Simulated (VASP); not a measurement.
Set up this calculation in VASP 6.6.1, as the native input.

```yaml
Task: single point
Functional: RPBE
Potentials_or_basis: VASP PAW PBE potentials, release 64 (Cd, Te)
Cutoff: 500 eV
k_mesh: 6 × 6 × 6
Occupations: gaussian, width 0.02 eV
Spin: no spin polarisation
Dipole_correction: no
Further_INCAR_settings: ALGO = Normal; EDIFF = 1e-06; NBANDS = 16
```

The structure of CdTe lies in POSCAR:

```
CdTe
1.0
    0.0000000000      3.3603363923      3.3603363923
    3.3603363923      0.0000000000      3.3603363923
    3.3603363923      3.3603363923      0.0000000000
Cd Te
1 1
Direct
    0.0000000000      0.0000000000      0.0000000000
    0.7500000000      0.7500000000      0.7500000000
```

The input as run:

INCAR

```
PREC     = Accurate       # precision mode
ENCUT    = 500            # plane-wave cutoff, eV
EDIFF    = 1E-6           # SCF threshold, eV
ISMEAR   = 0              # smearing method
SIGMA    = 0.02           # smearing width, eV
LREAL    = False          # projectors in reciprocal space
LASPH    = True           # aspherical terms in the spheres
NELM     = 120            # most SCF steps
ALGO     = Normal         # electronic algorithm
ISIF     = 2              # what is computed and relaxed
LWAVE    = False          # write WAVECAR
LCHARG   = False          # write CHGCAR
GGA      = RP             # functional
NBANDS   = 16             # bands
GGA_COMPAT= False
```

KPOINTS

```
regular mesh
0
Gamma
  6 6 6
```

Potentials or basis: VASP PAW PBE potentials, release 64 (Cd, Te).

Run with:

```sh
$ cat potpaw_PBE.64/Cd/POTCAR potpaw_PBE.64/Te/POTCAR > POTCAR
$ mpirun -np 1 vasp_std > vasp.out
```

It gave:

```
Pressure               : 0.1 GPa
Band gap on the k mesh : 0.59 eV
```

Caveat: semilocal functionals underestimate gaps, and a narrow one can read as zero; the PAW data sets were made with another functional, which shifts forces and pressure a little; spin-orbit coupling is left out, which moves the levels of the heavy elements.

Run time: 24 s on 1 thread of Intel Xeon 8481C, on a shared host, peak memory 0.21 GiB.
